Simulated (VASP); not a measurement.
# HgTe (P3_121) in VASP: phonons with r2SCAN

Aim: the phonons of HgTe with r2SCAN.

Everything below comes from runs of VASP 6.6.1. Logs are shortened: lines on timing, memory, paths and dates and some standing lists are left out, and cuts for length are marked.

## (1) The cell of the first run

It takes space group P3_121 (No. 152, trigonal). Conventional cell: a = 4.675 Å, b = 4.675 Å, c = 10.386 Å, α = 90.00°, β = 90.00°, γ = 120.00°. Hg (site symmetry 2) has 6 Te at 2.71 to 3.69 Å within 3.7 Å. Within 3.7 Å of Te (site symmetry 2) lie 6 Hg at 2.71 to 3.69 Å.

## (2) Phonons, r2SCAN

Input file INCAR:

```
PREC = Accurate ; ENCUT = 550
EDIFF = 1E-8 ; ISMEAR = 0
SIGMA = 0.05 ; LREAL = F
LASPH = T ; NELM = 120
ALGO = Normal ; ISIF = 2
LWAVE = F ; LCHARG = T
METAGGA = R2SCAN ; LMIXTAU = T
NBANDS = 36 ; IBRION = 6
NFREE = 2 ; POTIM = 0.015
NSW = 1 ; GGA_COMPAT = F
LUSENCCL = F
```

Input file KPOINTS:

```
Automatic mesh
0
Gamma
  6 6 4
```

Input file POSCAR:

```
HgTe
1.0
    4.6750306971      0.0000000000      0.0000000000
   -2.3375153485      4.0486953471      0.0000000000
    0.0000000000      0.0000000000     10.3860641893
Hg Te
3 3
Direct
    0.3089663994      0.3089663994      0.0000000000
    1.0000000000      0.6910336006      0.6666666667
    0.6910336006      0.0000000000      0.3333333333
    0.4889074412      0.4889074412      0.5000000000
    0.0000000000      0.5110925588      0.1666666667
    0.5110925588      0.0000000000      0.8333333333
```

Potentials or basis: VASP PAW PBE potentials, release 64 (Hg, Te).

On the command line:

```sh
$ cat potpaw_PBE.64/Hg/POTCAR potpaw_PBE.64/Te/POTCAR > POTCAR
$ mpirun -np 1 vasp_std > vasp.out
```

OUTCAR:

```text
PREC = Accurate
   ENCUT = 550
   EDIFF = 1E-8
   ISMEAR = 0
   LREAL = F
   LASPH = T
   NELM = 120
   ISIF = 2
   METAGGA = R2SCAN
   IBRION = 6
   NFREE = 2
   POTIM = 0.015
   NSW = 1

 ion  position               nearest neighbor table
   1  0.309  0.309  0.000-   6 2.71   5 2.71   6 3.36   5 3.36   5 3.69   6 3.69
   2  0.000  0.691  0.667-   6 2.71   4 2.71   6 3.36   4 3.36   6 3.69   4 3.69
   3  0.691  0.000  0.333-   5 2.71   4 2.71   5 3.36   4 3.36   5 3.69   4 3.69
   4  0.489  0.489  0.500-   3 2.71   2 2.71   3 3.36   2 3.36   2 3.69   3 3.69
   5  0.000  0.511  0.167-   3 2.71   1 2.71   3 3.36   1 3.36   3 3.69   1 3.69
   6  0.511  0.000  0.833-   2 2.71   1 2.71   2 3.36   1 3.36   2 3.69   1 3.69

  LATTYP: Found a hexagonal cell.
 ALAT       =     4.6750306971
 C/A-ratio  =     2.2216034209

  Lattice vectors:

 A1 = (   4.6750306971,   0.0000000000,   0.0000000000)
 A2 = (  -2.3375153485,   4.0486953471,   0.0000000000)
 A3 = (   0.0000000000,   0.0000000000,  10.3860641893)

Analysis of symmetry for initial positions (statically):
=====================================================================
 Subroutine PRICEL returns:
 Original cell was already a primitive cell.

 Routine SETGRP: Setting up the symmetry group for a
 hexagonal supercell.

 Subroutine GETGRP returns: Found  6 space group operations
 (whereof  2 operations were pure point group operations)
 out of a pool of 24 trial point group operations.

The static configuration has the point symmetry C_2 .
 The point group associated with its full space group is D_3 .

Analysis of symmetry for dynamics (positions and initial velocities):
=====================================================================
 Subroutine PRICEL returns:
 Original cell was already a primitive cell.

 Routine SETGRP: Setting up the symmetry group for a
 hexagonal supercell.

 Subroutine GETGRP returns: Found  6 space group operations
 (whereof  2 operations were pure point group operations)
 out of a pool of 24 trial point group operations.

The dynamic configuration has the point symmetry C_2 .
 The point group associated with its full space group is D_3 .

 Subroutine INISYM returns: Found  6 space group operations
 (whereof  2 operations are pure point group operations),
 and found     1 'primitive' translations

----------------------------------------------------------------------------------------

                                     Primitive cell

  volume of cell :     196.5851

  direct lattice vectors                    reciprocal lattice vectors
     4.675030697  0.000000000  0.000000000     0.213902339  0.123496573 -0.000000000
    -2.337515349  4.048695347  0.000000000     0.000000000  0.246993146  0.000000000
     0.000000000  0.000000000 10.386064189     0.000000000 -0.000000000  0.096282863

  length of vectors
     4.675030697  4.675030697 10.386064189     0.246993146  0.246993146  0.096282863

  position of ions in fractional coordinates (direct lattice)
     0.308966399  0.308966399  0.000000000
     0.000000000  0.691033601  0.666666667
     0.691033601  0.000000000  0.333333333
     0.488907441  0.488907441  0.500000000
     0.000000000  0.511092559  0.166666667
     0.511092559  0.000000000  0.833333333

  ion indices of the primitive-cell ions
   primitive index   ion index
                 1           1
                 2           2
                 3           3
                 4           4
                 5           5
                 6           6

----------------------------------------------------------------------------------------

 KPOINTS: Automatic mesh

Automatic generation of k-mesh.
 Grid dimensions read from file:
 generate k-points for:    6    6    4

 Generating k-lattice:

  Cartesian coordinates                     Fractional coordinates (reciprocal lattice)
     0.035650390  0.020582762 -0.000000000     0.166666667  0.000000000  0.000000000
     0.000000000  0.041165524  0.000000000     0.000000000  0.166666667  0.000000000
     0.000000000 -0.000000000  0.024070716     0.000000000  0.000000000  0.250000000

  Length of vectors
     0.041165524  0.041165524  0.024070716

  Shift w.r.t. Gamma in fractional coordinates (k-lattice)
     0.000000000  0.000000000  0.000000000

 Subroutine IBZKPT returns following result:
 ===========================================

 Found     24 irreducible k-points:

 Following reciprocal coordinates:
            Coordinates               Weight
  0.000000  0.000000  0.000000      1.000000
  0.166667  0.000000  0.000000      6.000000
  0.333333  0.000000  0.000000      6.000000
  0.500000  0.000000  0.000000      3.000000
  0.166667  0.166667  0.000000      6.000000
  0.333333  0.166667  0.000000     12.000000
[... 16 lines left out ...]
  0.333333  0.166667  0.500000     12.000000
  0.333333  0.333333  0.500000      2.000000
   k-points           NKPTS =     24   k-points in BZ     NKDIM =     24   number of bands    NBANDS=     36
   number of dos      NEDOS =    301   number of ions     NIONS =      6
   total plane-waves  NPLWV = 103680
   dimension x,y,z NGX =    36 NGY =   36 NGZ =   80
   dimension x,y,z NGXF=    72 NGYF=   72 NGZF=  160
   ions per type =               3   3
   NGX,Y,Z   is equivalent  to a cutoff of  12.80, 12.80, 12.81 a.u.
   NGXF,Y,Z  is equivalent  to a cutoff of  25.60, 25.60, 25.61 a.u.
 SYSTEM =  unknown system
   PREC   = accura    normal or accurate (medium, high low for compatibility)
   ISTART =      0    job   : 0-new  1-cont  2-samecut
   ICHARG =      2    charge: 1-file 2-atom 10-const
   ISPIN  =      1    spin polarized calculation?
   LNONCOLLINEAR =      F non collinear calculations
   LSORBIT =      F    spin-orbit coupling
   LASPH  =      T    aspherical Exc in radial PAW
   ENCUT  =  550.0 eV  40.42 Ry    6.36 a.u.   8.94  8.94 19.86*2*pi/ulx,y,z
   NELM   =    120;   NELMIN=  2; NELMDL= -5     # of ELM steps
   EDIFF  = 0.1E-07   stopping-criterion for ELM
   LREAL  =      F    real-space projection
   EDIFFG = 0.1E-06   stopping-criterion for IOM
   NSW    =    109    number of steps for IOM
   IBRION =      6    ionic relax: 0-MD 1-quasi-New 2-CG
   NFREE  =      2    steps in history (QN), initial steepest desc. (CG)
   ISIF   =      2    stress and relaxation
   ISYM   =      2    0-nonsym 1-usesym 2-fastsym
   POTIM  = 0.0150    time-step for ionic-motion
   TEBEG  =    0.0;   TEEND  =   0.0 temperature during run
   PSTRESS=    0.0 pullay stress
   NELECT =      54.0000    total number of electrons
   NUPDOWN=      -1.0000    fix difference up-down
   EMIN   =  10.00;   EMAX   =-10.00  energy-range for DOS
   EFERMI =   0.00;   METHOD = LEGACY
   ISMEAR =     0;   SIGMA  =   0.05  broadening in eV -4-tet -1-fermi 0-gaus
   EFERMI_NEDOS =   21; number of points for ismear=-14 and -15
   IALGO  =     38    algorithm
   IMIX   =      4    mixing-type and parameters
     AMIX     =   0.40;   BMIX     =  1.00
     AMIX_MAG =   1.60;   BMIX_MAG =  1.00
  volume/ion in A,a.u.               =      32.76       221.10
  Fermi-wavevector in a.u.,A,eV,Ry     =   1.064198  2.011043 15.408843  1.132518
  Thomas-Fermi vector in A             =   2.199709
   LORBIT       =      0    0 simple, 1 ext, 2 COOP (PROOUT), +10 PAW based schemes
   METAGGA = R2SCAN    functional components
   LHFCALC =     F    Hartree Fock is set to
   AEXX    =    0.0000 exact exchange contribution
   IVDW    =     0    specifies the selected vdW correction
   LEPSILON=     F    determine dielectric tensor
   LRPA    =     F    only Hartree local field effects (RPA)
 finite differences with symmetry
 non-spin polarized calculation
 Gauss-broadening in eV      SIGMA  =   0.05
  energy-cutoff  :      550.00
  volume of cell :      196.59
 maximum number of plane-waves:      5781
   NGX = 17   NGY = 17   NGZ = 39

--------------------------------------- Ionic step        1  -------------------------------------------

 number of electron      53.9999998 magnetization

 Free energy of the ion-electron system (eV)
  ---------------------------------------------------
  ext. energy  EPLUGINS =         0.00000000
  ---------------------------------------------------
  free energy    TOTEN  =      -225.26942096 eV

  energy without entropy =     -225.26942096  energy(sigma->0) =     -225.26942096

------------------------ aborting loop because EDIFF is reached ----------------------------------------

  FORCE on cell =-STRESS in cart. coord.  units (eV):
  Direction    XX          YY          ZZ          XY          YZ          ZX
  --------------------------------------------------------------------------------------
  -------------------------------------------------------------------------------------
  Total        0.1647059      0.1647059      0.1964227      0.0000000     -0.0000000     -0.0000000
  in kB        1.3423609      1.3423609      1.6008535      0.0000000     -0.0000000     -0.0000000
  external PRESSURE =       1.4285251 kB  Pullay stress =       0.0000000 kB
[... 307 lines left out ...]
--------------------------------------- Ionic step        9  -------------------------------------------

 number of electron      53.9999998 magnetization

 Free energy of the ion-electron system (eV)
  ---------------------------------------------------
  ext. energy  EPLUGINS =         0.00000000
  ---------------------------------------------------
  free energy    TOTEN  =      -225.26872383 eV

  energy without entropy =     -225.26872383  energy(sigma->0) =     -225.26872383

 E-fermi :   3.1622     XC(G=0):  -9.5735

 val. band max:        2.9411664216   @ k =   0.0000   0.0000   0.5000
 cond. band min:       3.8774126083   @ k =   0.0000   0.0000   0.0000
 fundamental gap:      0.9362461867
 Fermi energy:         3.1622451721

 k-point     1 :       0.0000    0.0000    0.0000
  band No.  band energies     occupation
      1      -9.2947      2.00000
      2      -8.3978      2.00000
      3      -8.3765      2.00000
      4      -4.5890      2.00000
      5      -4.5780      2.00000
      6      -4.2987      2.00000
[... 925 lines left out ...]
     35       9.2914      0.00000
     36       9.2938      0.00000

 [... further k-points ...]

------------------------ aborting loop because EDIFF is reached ----------------------------------------

  FORCE on cell =-STRESS in cart. coord.  units (eV):
  Direction    XX          YY          ZZ          XY          YZ          ZX
  --------------------------------------------------------------------------------------
  -------------------------------------------------------------------------------------
  Total        0.1036170      0.2311583      0.1979622     -0.0362737     -0.1078950     -0.0609029
  in kB        0.8444834      1.8839506      1.6134007     -0.2956322     -0.8793489     -0.4963610
  external PRESSURE =       1.4472782 kB  Pullay stress =       0.0000000 kB
[... 21 lines left out ...]
  FREE ENERGIE OF THE ION-ELECTRON SYSTEM (eV)
  ---------------------------------------------------
  free  energy   TOTEN  =      -225.2687238345 eV

  energy  without entropy=     -225.2687238345  energy(sigma->0) =     -225.26872383

 INTERNAL STRAIN TENSORS FROM DISPLACED ATOMS
 ============================================

 INTERNAL STRAIN TENSOR FOR ION    1 for displacements in x,y,z  (eV/Angst):
          X           Y           Z          XY          YZ          ZX
  --------------------------------------------------------------------------------
  x    -1.86675     1.08491    -0.51692    -0.59667     0.97371     0.39923
  y    -0.08041    -1.27376    -0.89534     0.78685    -0.39923    -0.51272
  z     1.46341    -1.46341     0.00000     0.84490    -1.02262    -0.59041

 INTERNAL STRAIN TENSOR FOR ION    6 for displacements in x,y,z  (eV/Angst):
          X           Y           Z          XY          YZ          ZX
  --------------------------------------------------------------------------------
  x    -8.43347    -4.81611    -7.34494    -0.00000    -4.12415    -0.00000
  y    -0.00000     0.00000     0.00000    -4.06657     0.00000    -2.63092
  z    -0.00000     0.00000     0.00000    -4.89197     0.00000    -8.25926

 Eigenvectors and eigenvalues of the dynamical matrix
 ----------------------------------------------------

   1 f  =    5.337468 THz    33.536300 2PiTHz  178.038767 cm-1    22.073984 meV
             X         Y         Z           dx          dy          dz
      0.722214  1.250911  0.000000     0.269384   -0.155529   -0.254724
     -1.615302  2.797785  6.924043    -0.269384   -0.155529   -0.254724
      3.230603  0.000000  3.462021     0.000000    0.311058   -0.254724
      1.142829  1.979437  5.193032     0.228479   -0.131913    0.319513
     -1.194687  2.069258  1.731011    -0.228479   -0.131913    0.319513
      2.389373  0.000000  8.655053     0.000000    0.263825    0.319513
[... 145 lines left out ...]
  18 f/i=    0.003412 THz     0.021436 2PiTHz    0.113799 cm-1     0.014109 meV
             X         Y         Z           dx          dy          dz
      0.722214  1.250911  0.000000     0.002139   -0.001235    0.452508
     -1.615302  2.797785  6.924043    -0.002139   -0.001235    0.452508
      3.230603  0.000000  3.462021    -0.000000    0.002469    0.452508
      1.142829  1.979437  5.193032    -0.000220    0.000127    0.358557
     -1.194687  2.069258  1.731011     0.000220    0.000127    0.358557
      2.389373  0.000000  8.655053    -0.000000   -0.000254    0.358557

 ELASTIC MODULI CONTR FROM IONIC RELAXATION (kBar)
 Direction    XX          YY          ZZ          XY          YZ          ZX
 --------------------------------------------------------------------------------
 XX        -361.5013   -193.1748   -317.1117     -0.0000    -74.8564     -0.0000
 YY        -193.1748   -361.5013   -317.1117     -0.0000     74.8564      0.0000
 ZZ        -317.1117   -317.1117   -363.2502     -0.0000      0.0000     -0.0000
 XY          -0.0000     -0.0000     -0.0000    -84.1633      0.0000    -74.8566
 YZ         -74.8564     74.8564      0.0000      0.0000   -177.7855     -0.0000
 ZX          -0.0000      0.0000     -0.0000    -74.8566     -0.0000   -177.7857
 --------------------------------------------------------------------------------
```

Wall time 13 min (1 × NVIDIA H100 80GB with 1 thread of AMD EPYC 7R13 (Zen 3), shared host); peak memory 1.9 GiB.

What came out:

```yaml
Highest_phonon_frequency_at_Γ_LO-TO_splitting_left_out: 178 cm⁻¹
```

Phonon frequencies in cm⁻¹ (negative: imaginary):
```csv
q point,frequencies
"(0.000, 0.000, 0.000)",0 0 0 19 30 31 31 51 51 54 60 60 112 124 124 173 173 178
```

Caveat: the PAW data sets were made with another functional, which shifts forces and pressure a little; spin-orbit coupling is left out, which moves the levels of the heavy elements.
